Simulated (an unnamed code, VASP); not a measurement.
One calculation of LiSi3N2, two programs

The input INCAR:

```
PREC = Accurate ; ENCUT = 520
EDIFF = 1E-7 ; ISMEAR = 0
SIGMA = 0.1 ; LREAL = False
LASPH = True ; NELM = 150
ALGO = Normal ; ISIF = 2
LWAVE = False ; LCHARG = False
ISPIN = 2 ; MAGMOM = 0 0 0 0 1 1
LORBIT = 11 ; GGA = PE
NBANDS = 26
```

KPOINTS

```
regular mesh
0
Gamma
  6 6 6
```

File POSCAR:

```
LiSi3N2
1.0
    2.4962372200      1.4412032300      3.9494063000
   -2.4962372200      1.4412032300      3.9494063000
    0.0000000000     -2.8824064600      3.9494063000
Li Si N
1 3 2
Direct
    0.0000000000      0.0000000000      0.0000000000
    0.0000000000      0.5000000000      0.0000000000
    0.5000000000      0.0000000000      0.0000000000
    0.0000000000      0.0000000000      0.5000000000
    0.6256905800      0.6256905800      0.6256905800
    0.3743094200      0.3743094200      0.3743094200
```

Input for the unnamed code:

```yaml
crystal:
  lattice:
    - [2.49623722, 1.44120323, 3.9494063]
    - [-2.49623722, 1.44120323, 3.9494063]
    - [0.0, -2.88240646, 3.9494063]
  atoms:
    - { symbol: Li, position: [0.0, 0.0, 0.0] }
    - { symbol: Si, position: [0.0, 0.5, 0.0] }
    - { symbol: Si, position: [0.5, 0.0, 0.0] }
    - { symbol: Si, position: [0.0, 0.0, 0.5] }
    - { symbol: "N", position: [0.62569058, 0.62569058, 0.62569058], spin: 1.0 }
    - { symbol: "N", position: [0.37430942, 0.37430942, 0.37430942], spin: 1.0 }
basis:
  ecutwfc: 420
kpoints:
  mp_grid: { grid: [6, 6, 6] }
hamiltonian:
  xc: pbe
scf:
  occupations: { method: gaussian, width: 0.1 }
  lower_state_search: "off"
output:
  forces: true
  stress: true
  eigenvalues: true
  populations: true
magnetization:
  spin_polarized: true
```

Change from the starting cell: species swapped into the Y2Al3Fe type (R-3m, No. 166).

Alike in both runs: task single point; functional PBE; k mesh 6 × 6 × 6; occupations gaussian, width 0.1 eV; collinear spin.

```csv
,VASP,unnamed code
version,VASP 6.6.1,unnamed code
potentials or method,"VASP PAW PBE potentials, release 64 (Li_sv, Si, N)","scalar-relativistic, plane waves, PAW"
plane-wave cutoff (eV),520,420
valence electrons in the cell,25,25
```

The unnamed code gave:

- gap on the k mesh at the Fermi level (eV): none
- rms of the force components (eV/Å): 0.211
- net moment per atom (μB): 0.22
- size of the moment on the site where the two differ most (μB): 0.79

Task: Estimate VASP's values.

Result: gap on the k mesh at the Fermi level (eV): none; rms of the force components (eV/Å): 0.212; net moment per atom (μB): 0.22; size of the moment on the site where the two differ most (μB): 0.59.

Site moments also hang on the region over which each program counts them. Atom by atom the forces differ by 0.001 eV/Å (rms over components). A gap of «none» marks a metal or a gap that the smearing closes.

Noted on VASP's run: the cutoff is under 1.25 times that of the potentials, so the pressure is a little rough.

How long it took:

- unnamed code: 30 s of wall time on 1 thread of an AMD EPYC (Zen 3), started by `dft run input.yaml --threads 1 --pin off --max-ram 2560MiB --backend cpu --events-out ev --progress --plain --runs-dir out`.

Each time is that of a single run on a host shared with other jobs, which can slow it. A time includes anything else that the run computed. The unnamed code was a development build.
